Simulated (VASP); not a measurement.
# HfB2 (P6/mmm) in VASP: notebook

HfB2 is run at these levels: RPBE, PBE+D4; tasks: single point.

Program: VASP 6.6.1. These are calculated values, not measurements. Logs are shortened: lines on timing, memory, paths and dates and some standing lists are left out, and cuts for length are marked.

### Step 1. The cell of the first run

The structure is hexagonal, space group P6/mmm (No. 191). The conventional cell has a = 3.146 Å, b = 3.146 Å, c = 3.473 Å, α = 90.00°, β = 90.00°, γ = 120.00°. Hf (site symmetry 6/mmm) has 12 B at 2.51 Å and 6 Hf at 3.15 Å within 3.3 Å. Within 2.4 Å of B (site symmetry -6m2) lie 3 B at 1.82 Å.

### Step 2. Single point, RPBE (volume scaled by 0.98)

INCAR

```
ALGO = Normal
EDIFF = 1E-7
ENCUT = 520
GGA = RP
ISIF = 2
ISMEAR = 0
LASPH = True
LCHARG = True
LELF = True
LREAL = False
LVHAR = True
LWAVE = False
NBANDS = 15
NELM = 80
PREC = Accurate
SIGMA = 0.05
```

KPOINTS

```
k-points
0
Gamma
  8 8 8
```

POSCAR

```
HfB2
1.0
    3.1457246574      0.0000000000      0.0000000000
   -1.5728623287      2.7242774667      0.0000000000
    0.0000000000      0.0000000000      3.4733882927
Hf B
1 2
Direct
    0.0000000000      0.0000000000      0.0000000000
    0.3333333333      0.6666666667      0.5000000000
    0.6666666667      0.3333333333      0.5000000000
```

Potentials or basis: VASP PAW PBE potentials, release 64 (Hf_pv, B).

Started as:

```sh
$ cat potpaw_PBE.64/Hf_pv/POTCAR potpaw_PBE.64/B/POTCAR > POTCAR
$ mpirun -np 1 vasp_std > vasp.out
```

OUTCAR:

```text
EDIFF = 1E-7
   ENCUT = 520
   GGA = RP
   ISIF = 2
   ISMEAR = 0
   LASPH = True
   LREAL = False
   NELM = 80
   PREC = Accurate

 ion  position               nearest neighbor table
   1  0.000  0.000  0.000-   2 2.51   3 2.51   2 2.51   3 2.51   3 2.51   3 2.51   2 2.51   2 2.51
                             3 2.51   3 2.51   2 2.51   2 2.51
   2  0.333  0.667  0.500-   3 1.82   3 1.82   3 1.82   1 2.51   1 2.51   1 2.51   1 2.51   1 2.51
                             1 2.51
   3  0.667  0.333  0.500-   2 1.82   2 1.82   2 1.82   1 2.51   1 2.51   1 2.51   1 2.51   1 2.51
                             1 2.51

  LATTYP: Found a hexagonal cell.
 ALAT       =     3.1457246574
 C/A-ratio  =     1.1041615751

  Lattice vectors:

 A1 = (   3.1457246574,   0.0000000000,   0.0000000000)
 A2 = (  -1.5728623287,   2.7242774667,   0.0000000000)
 A3 = (   0.0000000000,   0.0000000000,   3.4733882927)

Analysis of symmetry for initial positions (statically):
=====================================================================
 Subroutine PRICEL returns:
 Original cell was already a primitive cell.

 Routine SETGRP: Setting up the symmetry group for a
 hexagonal supercell.

 Subroutine GETGRP returns: Found 24 space group operations
 (whereof 24 operations were pure point group operations)
 out of a pool of 24 trial point group operations.

The static configuration has the point symmetry D_6h.

Analysis of symmetry for dynamics (positions and initial velocities):
=====================================================================
 Subroutine PRICEL returns:
 Original cell was already a primitive cell.

 Routine SETGRP: Setting up the symmetry group for a
 hexagonal supercell.

 Subroutine GETGRP returns: Found 24 space group operations
 (whereof 24 operations were pure point group operations)
 out of a pool of 24 trial point group operations.

The dynamic configuration has the point symmetry D_6h.

 Subroutine INISYM returns: Found 24 space group operations
 (whereof 24 operations are pure point group operations),
 and found     1 'primitive' translations

----------------------------------------------------------------------------------------

                                     Primitive cell

  volume of cell :      29.7663

  direct lattice vectors                    reciprocal lattice vectors
     3.145724657  0.000000000  0.000000000     0.317891777  0.183534903  0.000000000
    -1.572862329  2.724277467  0.000000000     0.000000000  0.367069806  0.000000000
     0.000000000  0.000000000  3.473388293     0.000000000  0.000000000  0.287903314

  length of vectors
     3.145724657  3.145724657  3.473388293     0.367069806  0.367069806  0.287903314

  position of ions in fractional coordinates (direct lattice)
     0.000000000  0.000000000  0.000000000
     0.333333333  0.666666667  0.500000000
     0.666666667  0.333333333  0.500000000

  ion indices of the primitive-cell ions
   primitive index   ion index
                 1           1
                 2           2
                 3           3

----------------------------------------------------------------------------------------

 KPOINTS: k-points

Automatic generation of k-mesh.
 Grid dimensions read from file:
 generate k-points for:    8    8    8

 Generating k-lattice:

  Cartesian coordinates                     Fractional coordinates (reciprocal lattice)
     0.039736472  0.022941863  0.000000000     0.125000000  0.000000000  0.000000000
     0.000000000  0.045883726  0.000000000     0.000000000  0.125000000  0.000000000
     0.000000000  0.000000000  0.035987914     0.000000000  0.000000000  0.125000000

  Length of vectors
     0.045883726  0.045883726  0.035987914

  Shift w.r.t. Gamma in fractional coordinates (k-lattice)
     0.000000000  0.000000000  0.000000000

 Subroutine IBZKPT returns following result:
 ===========================================

 Found     50 irreducible k-points:

 Following reciprocal coordinates:
            Coordinates               Weight
  0.000000  0.000000  0.000000      1.000000
  0.125000  0.000000  0.000000      6.000000
  0.250000  0.000000  0.000000      6.000000
  0.375000  0.000000  0.000000      6.000000
  0.500000  0.000000  0.000000      3.000000
  0.125000  0.125000  0.000000      6.000000
[... 16 lines left out ...]
  0.250000  0.000000  0.250000     12.000000
  0.375000  0.000000  0.250000     12.000000
 [... further k-points ...]
   k-points           NKPTS =     50   k-points in BZ     NKDIM =     50   number of bands    NBANDS=     15
   number of dos      NEDOS =    301   number of ions     NIONS =      3
   total plane-waves  NPLWV =  16128
   dimension x,y,z NGX =    24 NGY =   24 NGZ =   28
   dimension x,y,z NGXF=    48 NGYF=   48 NGZF=   56
   ions per type =               1   2
   NGX,Y,Z   is equivalent  to a cutoff of  12.68, 12.68, 13.40 a.u.
   NGXF,Y,Z  is equivalent  to a cutoff of  25.37, 25.37, 26.80 a.u.
 SYSTEM =  unknown system
   PREC   = accura    normal or accurate (medium, high low for compatibility)
   ISTART =      0    job   : 0-new  1-cont  2-samecut
   ICHARG =      2    charge: 1-file 2-atom 10-const
   ISPIN  =      1    spin polarized calculation?
   LNONCOLLINEAR =      F non collinear calculations
   LSORBIT =      F    spin-orbit coupling
   LASPH  =      T    aspherical Exc in radial PAW
   ENCUT  =  520.0 eV  38.22 Ry    6.18 a.u.   5.85  5.85  6.46*2*pi/ulx,y,z
   NELM   =     80;   NELMIN=  2; NELMDL= -5     # of ELM steps
   EDIFF  = 0.1E-06   stopping-criterion for ELM
   LREAL  =      F    real-space projection
   EDIFFG = 0.1E-05   stopping-criterion for IOM
   NSW    =      0    number of steps for IOM
   IBRION =     -1    ionic relax: 0-MD 1-quasi-New 2-CG
   NFREE  =      0    steps in history (QN), initial steepest desc. (CG)
   ISIF   =      2    stress and relaxation
   ISYM   =      2    0-nonsym 1-usesym 2-fastsym
   POTIM  = 0.5000    time-step for ionic-motion
   TEBEG  =    0.0;   TEEND  =   0.0 temperature during run
   PSTRESS=    0.0 pullay stress
   NELECT =      16.0000    total number of electrons
   NUPDOWN=      -1.0000    fix difference up-down
   EMIN   =  10.00;   EMAX   =-10.00  energy-range for DOS
   EFERMI =   0.00;   METHOD = LEGACY
   ISMEAR =     0;   SIGMA  =   0.05  broadening in eV -4-tet -1-fermi 0-gaus
   EFERMI_NEDOS =   21; number of points for ismear=-14 and -15
   IALGO  =     38    algorithm
   IMIX   =      4    mixing-type and parameters
     AMIX     =   0.40;   BMIX     =  1.00
     AMIX_MAG =   1.60;   BMIX_MAG =  1.00
  volume/ion in A,a.u.               =       9.92        66.96
  Fermi-wavevector in a.u.,A,eV,Ry     =   1.331087  2.515389 24.106693  1.771792
  Thomas-Fermi vector in A             =   2.460124
   LORBIT       =      0    0 simple, 1 ext, 2 COOP (PROOUT), +10 PAW based schemes
   GGA     = RP    functional components
   LHFCALC =     F    Hartree Fock is set to
   AEXX    =    0.0000 exact exchange contribution
   IVDW    =     0    specifies the selected vdW correction
   LEPSILON=     F    determine dielectric tensor
   LRPA    =     F    only Hartree local field effects (RPA)
 non-spin polarized calculation
 Gauss-broadening in eV      SIGMA  =   0.05
  energy-cutoff  :      520.00
  volume of cell :       29.77
 maximum number of plane-waves:       816
 NGX is ok and might be reduce to    24
   NGX = 11   NGY = 11   NGZ = 13

 number of electron      15.9999998 magnetization

 Free energy of the ion-electron system (eV)
  ---------------------------------------------------
  ext. energy  EPLUGINS =         0.00000000
  ---------------------------------------------------
  free energy    TOTEN  =       -25.27539775 eV

  energy without entropy =      -25.27474294  energy(sigma->0) =      -25.27507034

 E-fermi :   7.7614     XC(G=0): -12.5525

 val. band max:        7.6557635855   @ k =   0.1250   0.0000   0.3750
 cond. band min:       7.7687040850   @ k =   0.1250   0.1250   0.2500
 fundamental gap:      0.1129404995
 Fermi energy:         7.7613918495

 k-point     1 :       0.0000    0.0000    0.0000
  band No.  band energies     occupation
      1     -22.8954      2.00000
      2     -22.4009      2.00000
      3     -22.4009      2.00000
      4      -6.0371      2.00000
      5       4.7907      2.00000
      6       4.8466      2.00000
      7       4.8466      2.00000
      8       4.9940      2.00000
      9      11.8042      0.00000
     10      11.8042      0.00000
     11      12.4849      0.00000
     12      12.4849      0.00000
     13      12.6351      0.00000
     14      12.7079      0.00000
     15      12.7079      0.00000

 k-point     2 :       0.1250    0.0000    0.0000
  band No.  band energies     occupation
      1     -22.8766      2.00000
      2     -22.5167      2.00000
      3     -22.4266      2.00000
      4      -5.7040      2.00000
      5       3.9492      2.00000
      6       4.7252      2.00000
      7       4.8181      2.00000
      8       5.1037      2.00000
      9      10.7133      0.00000
     10      11.5422      0.00000
     11      11.5785      0.00000
     12      12.1263      0.00000
     13      13.5506      0.00000
     14      14.0446      0.00000
     15      14.6343      0.00000

 k-point     3 :       0.2500    0.0000    0.0000
  band No.  band energies     occupation
      1     -22.8308      2.00000
      2     -22.7861      2.00000
      3     -22.4881      2.00000
      4      -4.7778      2.00000
      5       2.1417      2.00000
      6       4.2062      2.00000
      7       4.6590      2.00000
      8       5.5154      2.00000
      9       9.8532      0.00000
     10      11.0926      0.00000
     11      11.5064      0.00000
     12      11.7089      0.00000
     13      13.8133      0.00000
     14      15.4267      0.00000
     15      16.6535      0.00000
[... 343 lines left out ...]
 k-point    23 :       0.2500    0.0000    0.2500
  band No.  band energies     occupation
      1     -22.9619      2.00000
      2     -22.7682      2.00000
      3     -22.4756      2.00000
      4      -4.1056      2.00000
      5       1.8004      2.00000
      6       3.1070      2.00000
      7       4.2862      2.00000
      8       6.1436      2.00000
      9       9.2370      0.00000
     10      10.1341      0.00000
     11      12.9815      0.00000
     12      13.2337      0.00000
     13      13.5126      0.00000
     14      16.2290      0.00000
     15      17.1540      0.00000

 k-point    24 :       0.3750    0.0000    0.2500
  band No.  band energies     occupation
      1     -23.0222      2.00000
      2     -22.9067      2.00000
      3     -22.5348      2.00000
      4      -3.0492      2.00000
      5       0.1082      2.00000
      6       3.6601      2.00000
      7       3.7924      2.00000
      8       5.0986      2.00000
      9       9.3779      0.00000
     10      11.6039      0.00000
     11      12.9311      0.00000
     12      13.7389      0.00000
     13      14.8049      0.00000
     14      16.3810      0.00000
     15      19.4279      0.00000

 [... further k-points ...]
[... 5 lines left out ...]
  --------------------------------------------------------------------------------------
  -------------------------------------------------------------------------------------
  Total        0.8244563      0.8244563      0.8754403      0.0000000      0.0000000      0.0000000
  in kB       44.3764771     44.3764771     47.1206993      0.0000000      0.0000000      0.0000000
  external PRESSURE =      45.2912179 kB  Pullay stress =       0.0000000 kB

 VOLUME and BASIS-vectors are now :
 -----------------------------------------------------------------------------
  energy-cutoff  :      520.00
  volume of cell :       29.77
      direct lattice vectors                 reciprocal lattice vectors
     3.145724657  0.000000000  0.000000000     0.317891777  0.183534903  0.000000000
    -1.572862329  2.724277467  0.000000000     0.000000000  0.367069806  0.000000000
     0.000000000  0.000000000  3.473388293     0.000000000  0.000000000  0.287903314

 POSITION                                       TOTAL-FORCE (eV/Angst)
 -----------------------------------------------------------------------------------
      0.00000      0.00000      0.00000        -0.000000      0.000000      0.000000
     -0.00000      1.81618      1.73669        -0.000000      0.000000      0.000000
      1.57286      0.90809      1.73669         0.000000      0.000000      0.000000
 -----------------------------------------------------------------------------------
    total drift:                               -0.000000      0.000000      0.000000

  FREE ENERGIE OF THE ION-ELECTRON SYSTEM (eV)
  ---------------------------------------------------
  free  energy   TOTEN  =       -25.2753977482 eV

  energy  without entropy=      -25.2747429393  energy(sigma->0) =      -25.27507034
```

It took 9.6 s on 1 thread of Intel Xeon 6975P-C (Granite Rapids), shared host; peak memory 0.15 GiB.

What came out:

* Free energy: -25.2754 eV
* Pressure: 4.5 GPa
* Band gap on the k mesh: zero (band 8 reaches 8.32 eV, above the bottom of band 9 at 7.77 eV)

Caveat: the PAW data sets were made with another functional, which shifts forces and pressure a little; spin-orbit coupling is left out, which moves the levels of the heavy elements.

### Step 3. Single point, RPBE (volume scaled by 0.96)

INCAR

```
SYSTEM = HfB2
PREC = Accurate
ENCUT = 520
EDIFF = 1E-7
ISMEAR = 0
SIGMA = 0.05
LREAL = .False.
LASPH = .True.
NELM = 100
ALGO = Normal
ISIF = 2
LWAVE = .False.
LCHARG = .True.
GGA = RP
LELF = .True.
LVHAR = .True.
NBANDS = 15
```

KPOINTS

```
Automatic mesh
0
Gamma
  8 8 8
  0 0 0
```

POSCAR

```
HfB2
1.0
    3.1259030463      0.0000000000      0.0000000000
   -1.5629515231      2.7071114479      0.0000000000
    0.0000000000      0.0000000000      3.4457907361
Hf B
1 2
Direct
    0.0000000000      0.0000000000      0.0000000000
    0.3333333333      0.6666666667      0.5000000000
    0.6666666667      0.3333333333      0.5000000000
```

Potentials or basis: VASP PAW PBE potentials, release 64 (Hf_pv, B).

Started as:

```sh
$ cat potpaw_PBE.64/Hf_pv/POTCAR potpaw_PBE.64/B/POTCAR > POTCAR
$ mpirun -np 1 vasp_std > vasp.out
```

Run time: 9.3 s. Hardware: 1 thread of Intel Xeon 6975P-C (Granite Rapids), shared host; peak memory 0.15 GiB.

Results (log left out):

| Quantity | Value |
| --- | --- |
| Free energy | -25.2474 eV |
| Pressure | 10.1 GPa |
| Band gap on the k mesh | zero (band 8 reaches 8.48 eV, above the bottom of band 9 at 7.93 eV) |

Stress tensor (GPa, compression positive):
```
 9.99  0.00  0.00
 0.00  9.99  0.00
 0.00  0.00 10.34
```

Levels at points of the mesh, in eV from the Fermi level:
```tsv
k point	band 4	band 5	band 6	band 7	band 8	band 9	band 10	band 11	band 12	band 13
(0.00, 0.00, 0.00)	-13.92	-3.01	-2.97	-2.97	-2.74	4.15	4.15	4.85	4.85	5.00
(0.50, 0.00, 0.00)	-9.91	-9.14	-4.16	-3.48	-2.92	2.17	2.81	5.75	5.84	6.43
(0.00, 0.00, 0.50)	-11.43	-8.44	-1.22	-1.22	0.28	0.28	1.04	1.04	2.42	5.09
(0.50, 0.00, 0.50)	-10.49	-7.57	-5.06	-4.77	-2.67	4.04	4.38	6.41	7.48	7.59
```

Caveat: the PAW data sets were made with another functional, which shifts forces and pressure a little; spin-orbit coupling is left out, which moves the levels of the heavy elements.

### Step 4. Single point, PBE+D4

INCAR

```
ALGO = Normal
EDIFF = 1E-7
ENCUT = 520
GGA = PE
ISIF = 2
ISMEAR = 0
IVDW = 13
LASPH = True
LCHARG = False
LREAL = False
LWAVE = False
NBANDS = 15
NELM = 80
PREC = Accurate
SIGMA = 0.05
```

KPOINTS

```
k-points
0
Gamma
  8 8 8
```

POSCAR

```
HfB2
1.0
    3.1481337851      0.0000000000      0.0000000000
   -1.5740668925      2.7263638325      0.0000000000
    0.0000000000      0.0000000000      3.4620581487
Hf B
1 2
Direct
    0.0000000000      0.0000000000      0.0000000000
    0.3333333333      0.6666666667      0.5000000000
    0.6666666667      0.3333333333      0.5000000000
```

Started as:

```sh
$ cat potpaw_PBE.64/Hf_pv/POTCAR potpaw_PBE.64/B/POTCAR > POTCAR
$ mpirun -np 1 vasp_std > vasp.out
```

It took 9.1 s on 1 thread of Intel Xeon 6975P-C (Granite Rapids), shared host; peak memory 0.15 GiB.

The run converged. Its results:

| Item | Value |
| --- | --- |
| Free energy | -27.3218 eV |
| Pressure | -5.0 GPa |
| Band gap on the k mesh | zero (band 8 reaches 8.18 eV, above the bottom of band 9 at 7.67 eV) |
| Dispersion energy per atom | -0.309 eV |

Stress tensor (GPa, compression positive):
```
-5.06  0.00  0.00
 0.00 -5.06  0.00
 0.00  0.00 -4.79
```

Levels at points of the mesh, in eV from the Fermi level:
| k point | band 6 | band 7 | band 8 | band 9 | band 10 | band 11 |
| --- | --- | --- | --- | --- | --- | --- |
| (0.00, 0.00, 0.00) | -2.95 | -2.95 | -2.71 | 4.03 | 4.03 | 4.74 |
| (0.50, 0.00, 0.00) | -4.07 | -3.45 | -2.87 | 2.14 | 2.75 | 5.60 |
| (0.00, 0.00, 0.50) | -1.23 | -1.23 | 0.24 | 0.24 | 1.01 | 1.01 |
| (0.50, 0.00, 0.50) | -5.00 | -4.70 | -2.68 | 3.96 | 4.27 | 6.23 |

Caveat: spin-orbit coupling is left out, which moves the levels of the heavy elements; pairwise dispersion overbinds metals, which lowers pressure and volume.

[end of part 1 of 2]
